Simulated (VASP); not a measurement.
# Zn (Fd-3m) in VASP: a series of runs

The runs below take Zn through single point, with r2SCAN.

Everything below comes from runs of VASP 6.6.1. Logs are shortened: lines on timing, memory, paths and dates and some standing lists are left out, and cuts for length are marked.

## (1) The cell of the first run

Symmetry: Fd-3m, No. 227, cubic system. The conventional cell has a = 5.450 Å, b = 5.450 Å, c = 5.450 Å, α = 90.00°, β = 90.00°, γ = 90.00°. Zn (site symmetry -43m) has 4 Zn at 2.36 Å within 3.1 Å.

This isn't the form of Zn at room conditions, which is hcp.

## (2) Single point, r2SCAN (20.23 Å³/atom)

POSCAR reads:

```
Zn
1.0
    0.0000000000      2.7247677105      2.7247677105
    2.7247677105      0.0000000000      2.7247677105
    2.7247677105      2.7247677105      0.0000000000
Zn
2
Direct
    0.1250000000      0.1250000000      0.1250000000
    0.8750000000      0.8750000000      0.8750000000
```

INCAR.step1 reads:

```
SYSTEM = Zn
PREC = Accurate ; ENCUT = 520
ISMEAR = -1 ; SIGMA = 0.1
LREAL = .FALSE. ; LASPH = .TRUE.
NELM = 80 ; NBANDS = 19
GGA = PE ; ALGO = Normal
EDIFF = 1E-4 ; LWAVE = .TRUE.
LCHARG = .FALSE.
```

INCAR.step2 reads:

```
SYSTEM = Zn
PREC = Accurate ; ENCUT = 520
EDIFF = 1E-6 ; ISMEAR = -1
SIGMA = 0.1 ; LREAL = .FALSE.
LASPH = .TRUE. ; NELM = 80
ALGO = Normal ; ISIF = 2
LWAVE = .FALSE. ; LCHARG = .FALSE.
METAGGA = R2SCAN ; LMIXTAU = .TRUE.
NBANDS = 19 ; ISTART = 1
```

KPOINTS reads:

```
regular mesh
0
G
  11 11 11
  0 0 0
```

Potentials or basis: VASP PAW PBE potentials, release 64 (Zn).

Command:

```
> cat potpaw_PBE.64/Zn/POTCAR > POTCAR
> cp INCAR.step1 INCAR
> mpirun -np 1 vasp_std > vasp.out
> cp INCAR.step2 INCAR
> mpirun -np 1 vasp_std > vasp.out
```

OUTCAR:

```text
SYSTEM = Zn
   PREC = Accurate
   ENCUT = 520
   EDIFF = 1E-6
   ISMEAR = -1
   LREAL = .FALSE.
   LASPH = .TRUE.
   NELM = 80
   ISIF = 2
   METAGGA = R2SCAN
   ISTART = 1

 ion  position               nearest neighbor table
   1  0.125  0.125  0.125-   2 2.36   2 2.36   2 2.36   2 2.36
   2  0.875  0.875  0.875-   1 2.36   1 2.36   1 2.36   1 2.36

  LATTYP: Found a face centered cubic cell.
 ALAT       =     5.4495354210

  Lattice vectors:

 A1 = (   0.0000000000,   2.7247677105,   2.7247677105)
 A2 = (   2.7247677105,   0.0000000000,   2.7247677105)
 A3 = (   2.7247677105,   2.7247677105,   0.0000000000)

Analysis of symmetry for initial positions (statically):
=====================================================================
 Subroutine PRICEL returns:
 Original cell was already a primitive cell.

 Routine SETGRP: Setting up the symmetry group for a
 face centered cubic supercell.

 Subroutine GETGRP returns: Found 48 space group operations
 (whereof 12 operations were pure point group operations)
 out of a pool of 48 trial point group operations.

The static configuration has the point symmetry D_3d.
 The point group associated with its full space group is O_h .

Analysis of symmetry for dynamics (positions and initial velocities):
=====================================================================
 Subroutine PRICEL returns:
 Original cell was already a primitive cell.

 Routine SETGRP: Setting up the symmetry group for a
 face centered cubic supercell.

 Subroutine GETGRP returns: Found 48 space group operations
 (whereof 12 operations were pure point group operations)
 out of a pool of 48 trial point group operations.

The dynamic configuration has the point symmetry D_3d.
 The point group associated with its full space group is O_h .

 Subroutine INISYM returns: Found 48 space group operations
 (whereof 12 operations are pure point group operations),
 and found     1 'primitive' translations

----------------------------------------------------------------------------------------

                                     Primitive cell

  volume of cell :      40.4593

  direct lattice vectors                    reciprocal lattice vectors
     0.000000000  2.724767711  2.724767711    -0.183501881  0.183501881  0.183501881
     2.724767711  0.000000000  2.724767711     0.183501881 -0.183501881  0.183501881
     2.724767711  2.724767711  0.000000000     0.183501881  0.183501881 -0.183501881

  length of vectors
     3.853403451  3.853403451  3.853403451     0.317834581  0.317834581  0.317834581

  position of ions in fractional coordinates (direct lattice)
     0.125000000  0.125000000  0.125000000
     0.875000000  0.875000000  0.875000000

  ion indices of the primitive-cell ions
   primitive index   ion index
                 1           1
                 2           2

----------------------------------------------------------------------------------------

 KPOINTS: regular mesh

Automatic generation of k-mesh.
 Grid dimensions read from file:
 generate k-points for:   11   11   11

 Generating k-lattice:

  Cartesian coordinates                     Fractional coordinates (reciprocal lattice)
    -0.016681989  0.016681989  0.016681989     0.090909091  0.000000000  0.000000000
     0.016681989 -0.016681989  0.016681989     0.000000000  0.090909091  0.000000000
     0.016681989  0.016681989 -0.016681989     0.000000000  0.000000000  0.090909091

  Length of vectors
     0.028894053  0.028894053  0.028894053

  Shift w.r.t. Gamma in fractional coordinates (k-lattice)
     0.000000000  0.000000000  0.000000000

 Subroutine IBZKPT returns following result:
 ===========================================

 Found     56 irreducible k-points:

 Following reciprocal coordinates:
            Coordinates               Weight
  0.000000  0.000000  0.000000      1.000000
  0.090909  0.000000  0.000000      8.000000
  0.181818  0.000000  0.000000      8.000000
  0.272727  0.000000  0.000000      8.000000
  0.363636  0.000000  0.000000      8.000000
  0.454545  0.000000  0.000000      8.000000
[... 16 lines left out ...]
 -0.272727  0.181818  0.000000     24.000000
 -0.181818  0.181818  0.000000     12.000000
 [... further k-points ...]
   k-points           NKPTS =     56   k-points in BZ     NKDIM =     56   number of bands    NBANDS=     19
   number of dos      NEDOS =    301   number of ions     NIONS =      2
   total plane-waves  NPLWV =  27000
   dimension x,y,z NGX =    30 NGY =   30 NGZ =   30
   dimension x,y,z NGXF=    60 NGYF=   60 NGZF=   60
   ions per type =               2
   NGX,Y,Z   is equivalent  to a cutoff of  12.94, 12.94, 12.94 a.u.
   NGXF,Y,Z  is equivalent  to a cutoff of  25.89, 25.89, 25.89 a.u.
 SYSTEM =  Zn
   PREC   = accura    normal or accurate (medium, high low for compatibility)
   ISTART =      1    job   : 0-new  1-cont  2-samecut
   ICHARG =      0    charge: 1-file 2-atom 10-const
   ISPIN  =      1    spin polarized calculation?
   LNONCOLLINEAR =      F non collinear calculations
   LSORBIT =      F    spin-orbit coupling
   LASPH  =      T    aspherical Exc in radial PAW
   ENCUT  =  520.0 eV  38.22 Ry    6.18 a.u.   7.16  7.16  7.16*2*pi/ulx,y,z
   NELM   =     80;   NELMIN=  2; NELMDL=  0     # of ELM steps
   EDIFF  = 0.1E-05   stopping-criterion for ELM
   LREAL  =      F    real-space projection
   EDIFFG = 0.1E-04   stopping-criterion for IOM
   NSW    =      0    number of steps for IOM
   IBRION =     -1    ionic relax: 0-MD 1-quasi-New 2-CG
   NFREE  =      0    steps in history (QN), initial steepest desc. (CG)
   ISIF   =      2    stress and relaxation
   ISYM   =      2    0-nonsym 1-usesym 2-fastsym
   POTIM  = 0.5000    time-step for ionic-motion
   TEBEG  =    0.0;   TEEND  =   0.0 temperature during run
   PSTRESS=    0.0 pullay stress
   NELECT =      24.0000    total number of electrons
   NUPDOWN=      -1.0000    fix difference up-down
   EMIN   =  10.00;   EMAX   =-10.00  energy-range for DOS
   EFERMI =   0.00;   METHOD = LEGACY
   ISMEAR =    -1;   SIGMA  =   0.10  broadening in eV -4-tet -1-fermi 0-gaus
   EFERMI_NEDOS =   21; number of points for ismear=-14 and -15
   IALGO  =     38    algorithm
   IMIX   =      4    mixing-type and parameters
     AMIX     =   0.40;   BMIX     =  1.00
     AMIX_MAG =   1.60;   BMIX_MAG =  1.00
  volume/ion in A,a.u.               =      20.23       136.52
  Fermi-wavevector in a.u.,A,eV,Ry     =   1.375537  2.599389 25.743629  1.892103
  Thomas-Fermi vector in A             =   2.500864
   LORBIT       =      0    0 simple, 1 ext, 2 COOP (PROOUT), +10 PAW based schemes
   METAGGA = R2SCAN    functional components
   LHFCALC =     F    Hartree Fock is set to
   AEXX    =    0.0000 exact exchange contribution
   IVDW    =     0    specifies the selected vdW correction
   LEPSILON=     F    determine dielectric tensor
   LRPA    =     F    only Hartree local field effects (RPA)
 non-spin polarized calculation
  energy-cutoff  :      520.00
  volume of cell :       40.46
 maximum number of plane-waves:      1105
 NGX is ok and might be reduce to    30

 number of electron      23.9999979 magnetization

 Free energy of the ion-electron system (eV)
  ---------------------------------------------------
  ext. energy  EPLUGINS =         0.00000000
  ---------------------------------------------------
  free energy    TOTEN  =       -16.58512614 eV

  energy without entropy =      -16.56390754  energy(sigma->0) =      -16.57451684

 E-fermi :   0.9849     XC(G=0): -10.6280

 val. band max:        0.9833041119   @ k =  -0.4545   0.3636   0.1818
 cond. band min:       1.0624680377   @ k =  -0.4545   0.2727   0.0000
 fundamental gap:      0.0791639259
 Fermi energy:         0.9848584514

 k-point     1 :       0.0000    0.0000    0.0000
  band No.  band energies     occupation
      1      -7.8741      2.00000
      2      -7.2824      2.00000
      3      -7.2823      2.00000
      4      -7.2823      2.00000
      5      -7.2332      2.00000
      6      -7.2332      2.00000
[... 11 lines left out ...]
     18      10.9049      0.00000
     19      12.0001      0.00000

 k-point     2 :       0.0909    0.0000    0.0000
  band No.  band energies     occupation
      1      -7.7589      2.00000
      2      -7.3173      2.00000
      3      -7.3173      2.00000
      4      -7.2785      2.00000
      5      -7.1854      2.00000
      6      -7.1853      2.00000
[... 11 lines left out ...]
     18      11.6052      0.00000
     19      12.7893      0.00000

 k-point     3 :       0.1818    0.0000    0.0000
  band No.  band energies     occupation
      1      -7.4615      2.00000
      2      -7.3467      2.00000
      3      -7.3467      2.00000
      4      -7.2542      2.00000
      5      -7.1252      2.00000
      6      -7.1252      2.00000
[... 11 lines left out ...]
     18      12.5350      0.00000
     19      13.5126      0.00000

 k-point     4 :       0.2727    0.0000    0.0000
  band No.  band energies     occupation
      1      -7.3519      2.00000
      2      -7.3519      2.00000
      3      -7.2944      2.00000
      4      -7.0911      2.00000
      5      -7.0911      2.00000
      6      -7.0843      2.00000
[... 11 lines left out ...]
     18      12.1294      0.00000
     19      14.0600      0.00000

 k-point     5 :       0.3636    0.0000    0.0000
  band No.  band energies     occupation
      1      -7.3370      2.00000
      2      -7.3370      2.00000
      3      -7.2624      2.00000
      4      -7.0922      2.00000
      5      -7.0921      2.00000
      6      -6.9902      2.00000
[... 11 lines left out ...]
     18      11.5202      0.00000
     19      15.5166      0.00000
[... 334 lines left out ...]
      2      -7.3388      2.00000
      3      -7.2200      2.00000
      4      -7.0082      2.00000
      5      -6.9797      2.00000
      6      -6.9619      2.00000
[... 11 lines left out ...]
     18      13.6241      0.00000
     19      14.9570      0.00000

 k-point    22 :      -0.3636    0.1818    0.0000
  band No.  band energies     occupation
      1      -7.4017      2.00000
      2      -7.3725      2.00000
      3      -7.1841      2.00000
      4      -7.0775      2.00000
      5      -6.9483      2.00000
      6      -6.9462      2.00000
[... 11 lines left out ...]
     18      14.3611      0.00000
     19      14.8656      0.00000

 k-point    23 :      -0.2727    0.1818    0.0000
  band No.  band energies     occupation
      1      -7.3995      2.00000
      2      -7.3761      2.00000
      3      -7.1932      2.00000
      4      -7.1150      2.00000
      5      -6.9458      2.00000
      6      -6.9420      2.00000
[... 11 lines left out ...]
     18      12.9470      0.00000
     19      13.1987      0.00000

 k-point    24 :      -0.1818    0.1818    0.0000
  band No.  band energies     occupation
      1      -7.4071      2.00000
      2      -7.3467      2.00000
      3      -7.2444      2.00000
      4      -7.1182      2.00000
      5      -7.0182      2.00000
      6      -6.9874      2.00000
[... 11 lines left out ...]
     18      11.5421      0.00000
     19      12.4375      0.00000

 [... further k-points ...]
[... 5 lines left out ...]
  --------------------------------------------------------------------------------------
  -------------------------------------------------------------------------------------
  Total        1.6541959      1.6541959      1.6541959      0.0000000      0.0000000      0.0000000
  in kB       65.5056986     65.5056986     65.5056986      0.0000000      0.0000000      0.0000000
  external PRESSURE =      65.5056986 kB  Pullay stress =       0.0000000 kB

 VOLUME and BASIS-vectors are now :
 -----------------------------------------------------------------------------
  energy-cutoff  :      520.00
  volume of cell :       40.46
      direct lattice vectors                 reciprocal lattice vectors
     0.000000000  2.724767711  2.724767711    -0.183501881  0.183501881  0.183501881
     2.724767711  0.000000000  2.724767711     0.183501881 -0.183501881  0.183501881
     2.724767711  2.724767711  0.000000000     0.183501881  0.183501881 -0.183501881

 POSITION                                       TOTAL-FORCE (eV/Angst)
 -----------------------------------------------------------------------------------
      0.68119      0.68119      0.68119        -0.000000      0.000000     -0.000000
      4.76834      4.76834      4.76834         0.000000     -0.000000      0.000000
 -----------------------------------------------------------------------------------
    total drift:                               -0.000000      0.000000      0.000000

  FREE ENERGIE OF THE ION-ELECTRON SYSTEM (eV)
  ---------------------------------------------------
  free  energy   TOTEN  =       -16.5851261359 eV

  energy  without entropy=      -16.5639075429  energy(sigma->0) =      -16.57451684
```

It took 2.8 min on 1 thread of Intel Xeon 8481C, shared host; peak memory 0.19 GiB.

What came out:

| Quantity | Value |
| --- | --- |
| Free energy | -16.5851 eV |
| Pressure | 6.6 GPa |
| Band gap on the k mesh | zero (bands 12 and 13 overlap by 7.43 eV) |

Levels at points of the mesh, in eV from the Fermi level:
```
           k point  band 10  band 11  band 12  band 13  band 14  band 15
(0.00, 0.00, 0.00)    -7.11    -7.11     6.41     6.41     6.41     7.85
```

Caveat: the cell stands under pressure; the PAW data sets were made with another functional, which shifts forces and pressure a little.

## (3) Single point, r2SCAN (21.15 Å³/atom)

This run uses another cell than the first one, of 21.15 Å³/atom.

POSCAR reads:

```
Zn
1.0
    0.0000000000      2.7654418819      2.7654418819
    2.7654418819      0.0000000000      2.7654418819
    2.7654418819      2.7654418819      0.0000000000
Zn
2
Direct
    0.1250000000      0.1250000000      0.1250000000
    0.8750000000      0.8750000000      0.8750000000
```

INCAR.step1 reads:

```
ALGO = Normal
EDIFF = 1E-4
ENCUT = 520
GGA = PE
ISMEAR = -1
LASPH = T
LCHARG = F
LREAL = F
LWAVE = T
NBANDS = 19
NELM = 60
PREC = Accurate
SIGMA = 0.1
```

INCAR.step2 reads:

```
ALGO = Normal
EDIFF = 1E-6
ENCUT = 520
ISIF = 2
ISMEAR = -1
ISTART = 1
LASPH = T
LCHARG = F
LMIXTAU = T
LREAL = F
LWAVE = F
METAGGA = R2SCAN
NBANDS = 19
NELM = 60
PREC = Accurate
SIGMA = 0.1
```

KPOINTS reads:

```
k-points
0
Gamma
  11 11 11
```

Potentials or basis: VASP PAW PBE potentials, release 64 (Zn).

Command:

```
> cat potpaw_PBE.64/Zn/POTCAR > POTCAR
> cp INCAR.step1 INCAR
> mpirun -np 1 vasp_std > vasp.out
> cp INCAR.step2 INCAR
> mpirun -np 1 vasp_std > vasp.out
```

Run time: 2.8 min. Hardware: 1 thread of Intel Xeon 8481C, shared host; peak memory 0.19 GiB.

Results (log left out):

- Free energy: -16.6437 eV
- Pressure: 4.0 GPa
- Band gap on the k mesh: zero (bands 12 and 13 overlap by 7.09 eV)

Levels at points of the mesh, in eV from the Fermi level:
| k point | band 8 | band 9 | band 10 | band 11 | band 12 | band 13 | band 14 | band 15 | band 16 | band 17 |
| --- | --- | --- | --- | --- | --- | --- | --- | --- | --- | --- |
| (0.00, 0.00, 0.00) | -7.38 | -7.38 | -7.10 | -7.10 | 6.16 | 6.16 | 6.16 | 7.63 | 7.63 | 7.63 |

Caveat: the cell stands under pressure; the PAW data sets were made with another functional, which shifts forces and pressure a little.

[end of part 1 of 2]

The gap in the log of VASP goes by the Fermi energy; the results here count the filled bands.